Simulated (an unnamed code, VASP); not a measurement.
## FeNi3 in VASP and in the unnamed code

File INCAR:

```
SYSTEM = FeNi3
ALGO = Fast
EDIFF = 1E-6
ENCUT = 520
GGA = CA
ISIF = 2
ISMEAR = 0
ISPIN = 2
LASPH = .TRUE.
LCHARG = .TRUE.
LELF = .TRUE.
LMAXMIX = 4
LORBIT = 11
LREAL = .FALSE.
LVHAR = .TRUE.
LWAVE = .FALSE.
MAGMOM = 3.01 0.73 0.73 0.73
NBANDS = 31
NELM = 150
PREC = Accurate
SIGMA = 0.05
```

The input KPOINTS:

```
k-points
0
G
  12 12 12
  0 0 0
```

POSCAR

```
FeNi3
1.0
    3.4253370208      0.0000000000      0.0000000000
    0.0000000000      3.4253370208      0.0000000000
    0.0000000000      0.0000000000      3.4253370208
Fe Ni
1 3
Direct
    0.0000000000      0.0000000000      0.0000000000
    0.0000000000      0.5000000000      0.5000000000
    0.5000000000      0.0000000000      0.5000000000
    0.5000000000      0.5000000000      0.0000000000
```

Input for the unnamed code:

```yaml
crystal:
  lattice:
    - [3.4253370208, 0.0, 0.0]
    - [0.0, 3.4253370208, 0.0]
    - [0.0, 0.0, 3.4253370208]
  atoms:
    - { symbol: Fe, position: [0.0, 0.0, 0.0], spin: 3.01 }
    - { symbol: Ni, position: [0.0, 0.5, 0.5], spin: 0.73 }
    - { symbol: Ni, position: [0.5, 0.0, 0.5], spin: 0.73 }
    - { symbol: Ni, position: [0.5, 0.5, 0.0], spin: 0.73 }
basis:
  ecutwfc: 420
  ecutrho_ratio: 4
kpoints:
  mp_grid: { grid: [12, 12, 12] }
hamiltonian:
  xc: lda
scf:
  occupations: { method: gaussian, width: 0.05 }
output:
  forces: true
  stress: true
  eigenvalues: true
  populations: true
magnetization:
  spin_polarized: true
```

Alike in both runs: task single point; functional LDA; k mesh 12 × 12 × 12; occupations gaussian, width 0.05 eV; collinear spin.

```csv
,VASP,unnamed code
version,VASP 6.6.1,unnamed code
potentials or method,"VASP PAW LDA potentials, release 64 (Fe, Ni)","scalar-relativistic, plane waves, PAW"
plane-wave cutoff (eV),520,420
valence electrons in the cell,38,70
```

|  | VASP | unnamed code | unnamed code less VASP |
| --- | --- | --- | --- |
| gap on the k mesh at the Fermi level (eV) | none | none | - |
| pressure (GPa) | 4.8 | 5.2 | +0.42 |
| net moment per atom (μB) | 1.14 | 1.16 | +0.024 |
| size of the moment on the site where the two differ most (μB) | 0.61 | 0.67 | +0.060 |

LDA's correlation is that of Perdew and Zunger in VASP and of Perdew and Wang (1992) in the unnamed code. Site moments also hang on the region over which each program counts them. A gap of «none» marks a metal or a gap that the smearing closes. VASP's potentials hold 38 valence electrons a cell and the unnamed code's 70, so a difference there can come from the potentials and not from the codes.

How long it took:

- unnamed code: 4.8 s of wall time on 2 threads of an AMD EPYC 9R45 (Zen 5), started by `dft run input.yaml --threads 2 --pin off --max-ram 5120MiB --backend cpu --events-out ev --progress --plain --runs-dir out`.

Each run was timed once on a shared host, so it is rough. A time includes anything else that the run computed. The unnamed code was a development build.
